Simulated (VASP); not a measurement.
# TiAl (P3m1) in VASP: notebook, part 2 of 2

VASP 6.6.1.

## Step 4: Single point, PBE (atoms displaced along a vibrational mode, the cell strained)

File INCAR:

```
ALGO = Fast ; EDIFF = 1E-6
ENCUT = 520 ; GGA = PE
ISIF = 2 ; ISMEAR = 0
LASPH = T ; LCHARG = T
LELF = T ; LREAL = F
LVHAR = T ; LWAVE = F
NBANDS = 14 ; NELM = 80
PREC = Accurate ; SIGMA = 0.15
```

File KPOINTS:

```
k-points
0
Gamma
  18 18 10
```

File POSCAR:

```
TiAl
1.0
    2.9292262778      0.0000000000      0.0000000000
   -1.4646131389      2.5367843700      0.0000000000
    0.0000000000      0.0000000000      4.7262143036
Ti Al
1 1
Direct
    0.0000000000      0.0000000000      0.0150359751
    0.3333333333      0.6666666667      0.4733252045
```

Potentials or basis: VASP PAW PBE potentials, release 64 (Ti_sv, Al).

The run is started by

```sh
$ cat potpaw_PBE.64/Ti_sv/POTCAR potpaw_PBE.64/Al/POTCAR > POTCAR
$ mpirun -np 1 vasp_std > vasp.out
```

OUTCAR:

```text
EDIFF = 1E-6
   ENCUT = 520
   GGA = PE
   ISIF = 2
   ISMEAR = 0
   LASPH = T
   LREAL = F
   NELM = 80
   PREC = Accurate

 ion  position               nearest neighbor table
   1  0.000  0.000  0.015-   2 2.75   2 2.75   2 2.75   2 3.07   2 3.07   2 3.07
   2  0.333  0.667  0.473-   1 2.75   1 2.75   1 2.75   1 3.07   1 3.07   1 3.07

  LATTYP: Found a hexagonal cell.
 ALAT       =     2.9292262778
 C/A-ratio  =     1.6134684915

  Lattice vectors:

 A1 = (   2.9292262778,   0.0000000000,   0.0000000000)
 A2 = (  -1.4646131389,   2.5367843700,   0.0000000000)
 A3 = (   0.0000000000,   0.0000000000,   4.7262143036)

Analysis of symmetry for initial positions (statically):
=====================================================================
 Subroutine PRICEL returns:
 Original cell was already a primitive cell.

 Routine SETGRP: Setting up the symmetry group for a
 hexagonal supercell.

 Subroutine GETGRP returns: Found  6 space group operations
 (whereof  6 operations were pure point group operations)
 out of a pool of 24 trial point group operations.

The static configuration has the point symmetry C_3v.

Analysis of symmetry for dynamics (positions and initial velocities):
=====================================================================
 Subroutine PRICEL returns:
 Original cell was already a primitive cell.

 Routine SETGRP: Setting up the symmetry group for a
 hexagonal supercell.

 Subroutine GETGRP returns: Found  6 space group operations
 (whereof  6 operations were pure point group operations)
 out of a pool of 24 trial point group operations.

The dynamic configuration has the point symmetry C_3v.

 Subroutine INISYM returns: Found  6 space group operations
 (whereof  6 operations are pure point group operations),
 and found     1 'primitive' translations

----------------------------------------------------------------------------------------

                                     Primitive cell

  volume of cell :      35.1196

  direct lattice vectors                    reciprocal lattice vectors
     2.929226278  0.000000000  0.000000000     0.341387078  0.197099921  0.000000000
    -1.464613139  2.536784370  0.000000000     0.000000000  0.394199843  0.000000000
     0.000000000  0.000000000  4.726214304     0.000000000  0.000000000  0.211585835

  length of vectors
     2.929226278  2.929226278  4.726214304     0.394199843  0.394199843  0.211585835

  position of ions in fractional coordinates (direct lattice)
     0.000000000  0.000000000  0.015035975
     0.333333333  0.666666667  0.473325205

  ion indices of the primitive-cell ions
   primitive index   ion index
                 1           1
                 2           2

----------------------------------------------------------------------------------------

 KPOINTS: k-points

Automatic generation of k-mesh.
 Grid dimensions read from file:
 generate k-points for:   18   18   10

 Generating k-lattice:

[... 41 lines left out ...]
  0.388889  0.111111  0.000000     12.000000
 [... further k-points ...]
   k-points           NKPTS =    330   k-points in BZ     NKDIM =    330   number of bands    NBANDS=     14
   number of dos      NEDOS =    301   number of ions     NIONS =      2
   total plane-waves  NPLWV =  20736
   dimension x,y,z NGX =    24 NGY =   24 NGZ =   36
   dimension x,y,z NGXF=    48 NGYF=   48 NGZF=   72
   ions per type =               1   1
   NGX,Y,Z   is equivalent  to a cutoff of  13.62, 13.62, 12.66 a.u.
   NGXF,Y,Z  is equivalent  to a cutoff of  27.24, 27.24, 25.33 a.u.
 SYSTEM =  unknown system
   PREC   = accura    normal or accurate (medium, high low for compatibility)
   ISTART =      0    job   : 0-new  1-cont  2-samecut
   ICHARG =      2    charge: 1-file 2-atom 10-const
   ISPIN  =      1    spin polarized calculation?
   LNONCOLLINEAR =      F non collinear calculations
   LSORBIT =      F    spin-orbit coupling
   LASPH  =      T    aspherical Exc in radial PAW
   ENCUT  =  520.0 eV  38.22 Ry    6.18 a.u.   5.45  5.45  8.79*2*pi/ulx,y,z
   NELM   =     80;   NELMIN=  2; NELMDL= -5     # of ELM steps
   EDIFF  = 0.1E-05   stopping-criterion for ELM
   LREAL  =      F    real-space projection
   EDIFFG = 0.1E-04   stopping-criterion for IOM
   NSW    =      0    number of steps for IOM
   IBRION =     -1    ionic relax: 0-MD 1-quasi-New 2-CG
   NFREE  =      0    steps in history (QN), initial steepest desc. (CG)
   ISIF   =      2    stress and relaxation
   ISYM   =      2    0-nonsym 1-usesym 2-fastsym
   POTIM  = 0.5000    time-step for ionic-motion
   TEBEG  =    0.0;   TEEND  =   0.0 temperature during run
   PSTRESS=    0.0 pullay stress
   NELECT =      15.0000    total number of electrons
   NUPDOWN=      -1.0000    fix difference up-down
   EMIN   =  10.00;   EMAX   =-10.00  energy-range for DOS
   EFERMI =   0.00;   METHOD = LEGACY
   ISMEAR =     0;   SIGMA  =   0.15  broadening in eV -4-tet -1-fermi 0-gaus
   EFERMI_NEDOS =   21; number of points for ismear=-14 and -15
   IALGO  =     68    algorithm
   IMIX   =      4    mixing-type and parameters
     AMIX     =   0.40;   BMIX     =  1.00
     AMIX_MAG =   1.60;   BMIX_MAG =  1.00
  volume/ion in A,a.u.               =      17.56       118.50
  Fermi-wavevector in a.u.,A,eV,Ry     =   1.232883  2.329812 20.680871  1.520001
  Thomas-Fermi vector in A             =   2.367636
   LORBIT       =      0    0 simple, 1 ext, 2 COOP (PROOUT), +10 PAW based schemes
   GGA     = PE    functional components
   LHFCALC =     F    Hartree Fock is set to
   AEXX    =    0.0000 exact exchange contribution
   IVDW    =     0    specifies the selected vdW correction
   LEPSILON=     F    determine dielectric tensor
   LRPA    =     F    only Hartree local field effects (RPA)
 non-spin polarized calculation
 RMM-DIIS sequential band-by-band and
 Gauss-broadening in eV      SIGMA  =   0.15
  energy-cutoff  :      520.00
  volume of cell :       35.12
 maximum number of plane-waves:       972
 NGX is ok and might be reduce to    24

 number of electron      14.9999997 magnetization

 Free energy of the ion-electron system (eV)
  ---------------------------------------------------
  ext. energy  EPLUGINS =         0.00000000
  ---------------------------------------------------
  free energy    TOTEN  =       -11.95391805 eV

  energy without entropy =      -11.92316062  energy(sigma->0) =      -11.93853934

 E-fermi :   7.3195     XC(G=0): -10.6963

 val. band max:        7.3112415911   @ k =   0.3333   0.2778   0.5000
 cond. band min:       7.3215629137   @ k =  -0.2778  -0.3889   0.4000
 fundamental gap:      0.0103213226
 Fermi energy:         7.3194935513

 k-point     1 :       0.0000    0.0000    0.0000
  band No.  band energies     occupation
      1     -49.3187      2.00000
      2     -25.6274      2.00000
      3     -25.2782      2.00000
      4     -25.2782      2.00000
      5      -1.3302      2.00000
      6       5.0424      2.00000
      7       5.7290      2.00000
      8       8.4986      0.00000
      9       8.4986      0.00000
     10       9.8574      0.00000
     11       9.8574      0.00000
     12      11.0674      0.00000
     13      19.6690      0.00000
     14      19.6690      0.00000
[... 377 lines left out ...]
      1     -49.2454      2.00000
      2     -25.7168      2.00000
      3     -25.5525      2.00000
      4     -25.4180      2.00000
      5       3.1846      2.00000
      6       5.2406      2.00000
      7       6.1661      2.00000
      8       6.6184      2.00000
      9       8.7831      0.00000
     10      10.1933      0.00000
     11      11.0884      0.00000
     12      11.8397      0.00000
     13      12.6198      0.00000
     14      13.3478      0.00000

 [... further k-points ...]

------------------------ aborting loop because EDIFF is reached ----------------------------------------

  FORCE on cell =-STRESS in cart. coord.  units (eV):
  Direction    XX          YY          ZZ          XY          YZ          ZX
  --------------------------------------------------------------------------------------
  -------------------------------------------------------------------------------------
  Total       -0.7638793     -0.7638793     -0.5793164      0.0000000      0.0000000      0.0000000
  in kB      -34.8486105    -34.8486105    -26.4287449      0.0000000      0.0000000      0.0000000
  external PRESSURE =     -32.0419886 kB  Pullay stress =       0.0000000 kB

 VOLUME and BASIS-vectors are now :
 -----------------------------------------------------------------------------
  energy-cutoff  :      520.00
  volume of cell :       35.12
      direct lattice vectors                 reciprocal lattice vectors
     2.929226278  0.000000000  0.000000000     0.341387078  0.197099921  0.000000000
    -1.464613139  2.536784370  0.000000000     0.000000000  0.394199843  0.000000000
     0.000000000  0.000000000  4.726214304     0.000000000  0.000000000  0.211585835

 POSITION                                       TOTAL-FORCE (eV/Angst)
 -----------------------------------------------------------------------------------
      0.00000      0.00000      0.07106        -0.000000     -0.000000     -1.215243
     -0.00000      1.69119      2.23704         0.000000      0.000000      1.215243
 -----------------------------------------------------------------------------------
    total drift:                                0.000000      0.000000     -0.001627

  FREE ENERGIE OF THE ION-ELECTRON SYSTEM (eV)
  ---------------------------------------------------
  free  energy   TOTEN  =       -11.9539180538 eV

  energy  without entropy=      -11.9231606225  energy(sigma->0) =      -11.93853934
```

It took 3.2 min on 1 thread of Intel Xeon Platinum 8488C (Sapphire Rapids), shared host; peak memory 0.29 GiB.

Results:

| Property | Result |
| --- | --- |
| Free energy | -11.9539 eV |
| Pressure | -3.2 GPa |
| Largest force | 1.215 eV/Å |
| Band gap on the k mesh | zero (an odd number of electrons rules out a gap without spin polarisation) |

Forces in eV/Å, atoms in the order of the input:
```
Ti   0.000  0.000 -1.215
Al   0.000  0.000  1.215
```

Levels at points of the mesh, in eV from the Fermi level:
| k point | band 5 | band 6 | band 7 | band 8 | band 9 | band 10 | band 11 | band 12 |
| --- | --- | --- | --- | --- | --- | --- | --- | --- |
| (0.00, 0.00, 0.00) | -8.65 | -2.28 | -1.59 | 1.18 | 1.18 | 2.54 | 2.54 | 3.75 |
| (0.50, 0.00, 0.00) | -3.60 | -2.93 | -1.28 | -0.90 | 1.91 | 3.64 | 3.82 | 4.11 |
| (0.00, 0.00, 0.50) | -7.80 | -5.08 | -0.32 | 1.19 | 1.19 | 2.47 | 2.47 | 6.71 |
| (0.50, 0.00, 0.50) | -3.57 | -2.45 | -1.63 | 0.46 | 0.98 | 1.72 | 2.81 | 3.64 |

Caveat: the cell differs from its parent crystal (atoms displaced along a vibrational mode, the cell strained); the cell stands under tension; forces of over 1 eV/Å act on the atoms, so gaps and moduli don't describe the material at rest.

## Step 5: The runs side by side

| cell | gap on the mesh (eV) | pressure (GPa) | largest force (eV/Å) |
| --- | --- | --- | --- |
| a = 2.905, b = 2.905, c = 4.687 Å, angles 90.0, 90.0, 120.0°, 2 atoms, atomic positions A | none | -0.9 | 1.32 |
| a = 2.929, b = 2.929, c = 4.726 Å, angles 90.0, 90.0, 120.0°, 2 atoms, atomic positions B | none | -1.2 | 1.90 |
| a = 2.929, b = 2.929, c = 4.726 Å, angles 90.0, 90.0, 120.0°, 2 atoms, atomic positions A | none | -3.2 | 1.22 |

Alike in all rows: task single point; level PBE; potentials or basis VASP PAW PBE potentials, release 64 (Ti_sv, Al); no spin polarisation; k mesh 18 × 18 × 10; cutoff (eV) 520; smearing gaussian 0.15 eV.

Caveats: forces of over 1 eV/Å act on the atoms, so gaps and moduli don't describe the material at rest; the cell stands under tension (at least some runs).

Absolute energies hang on the potentials; compare differences alone.
